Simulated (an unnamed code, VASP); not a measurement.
One calculation of InGa2O, two programs

The input INCAR:

```
PREC = Accurate
ENCUT = 600
EDIFF = 1E-6
ISMEAR = 0
SIGMA = 0.1
LREAL = F
LASPH = T
NELM = 100
ALGO = Normal
ISIF = 3
LWAVE = F
LCHARG = F
GGA = PE
IBRION = 2
NSW = 90
EDIFFG = -0.04
```

The input KPOINTS:

```
regular mesh
0
Gamma
  6 6 2
```

File POSCAR:

```
InGa2O
1.0
    2.8374904200      0.0000000000      0.0000000000
    0.0000000000      2.8374904200      0.0000000000
    0.0000000000      0.0000000000      9.7703887700
In Ga O
1 2 1
Direct
    0.0000000000      0.0000000000      0.5000000000
    0.0000000000      0.0000000000      0.8514815000
    0.0000000000      0.0000000000      0.1485185000
    0.0000000000      0.0000000000      0.0000000000
```

Input for the unnamed code:

```yaml
crystal:
  lattice:
    - [2.83749042, 0.0, 0.0]
    - [0.0, 2.83749042, 0.0]
    - [0.0, 0.0, 9.77038877]
  atoms:
    - { symbol: In, position: [0.0, 0.0, 0.5] }
    - { symbol: Ga, position: [0.0, 0.0, 0.8514815] }
    - { symbol: Ga, position: [0.0, 0.0, 0.1485185] }
    - { symbol: O, position: [0.0, 0.0, 0.0] }
basis:
  ecutwfc: 420
kpoints:
  mp_grid: { grid: [6, 6, 2] }
hamiltonian:
  xc: pbe
scf:
  occupations: { method: gaussian, width: 0.1 }
  lower_state_search: "off"
output:
  forces: true
  stress: true
  eigenvalues: true
relax:
  adjacent_minimum: "off"
  f_tol: 0.04
  max_steps: 70
  cell: { stress_tol: 0.4 }
```

Alike in both runs: task relaxation of cell and atoms; functional PBE; k mesh 6 × 6 × 2; occupations gaussian, width 0.1 eV; no spin polarisation.

|  | VASP | unnamed code |
| --- | --- | --- |
| version | VASP 6.6.1 | unnamed code |
| potentials or method | VASP PAW PBE potentials, release 64 (In_d, Ga_d, O), cutoff 600 eV | scalar-relativistic, plane waves, PAW |
| valence electrons in the cell | 45 | 45 |

|  | VASP | unnamed code | unnamed code less VASP |
| --- | --- | --- | --- |
| gap on the k mesh at the Fermi level, each at its own relaxed structure (eV) | none | none | - |
| relaxed volume (Å³/atom) | 23.87 | 23.66 | -0.217 |
| relaxed cell length with the largest relative difference (Å) | 3.122 | 3.111 | -0.0114 |

A gap of «none» marks a metal or a gap that the smearing closes.

The k mesh is coarse, so the values compare programs but aren't converged. Noted on VASP's run: the volume moved by over 15 %.

How long it took:

|  | unnamed code | VASP |
| --- | --- | --- |
| wall time | 37 s | not given |
| run on | 1 thread | 1 core |
| processor | Intel Xeon at 2.7 GHz | Intel Xeon 6975P-C (Granite Rapids) |
| launch command | `dft run input.yaml --threads 1 --pin off --max-ram 2560MiB --backend cpu --events-out ev --progress --plain --runs-dir out` | `mpirun -np 1 vasp_std > vasp.out` |

Each time is that of a single run on a shared host, so it is rough. The unnamed code's time covers its whole relaxation, of 10 steps. The unnamed code was a development build. These times show the scale of the cost.
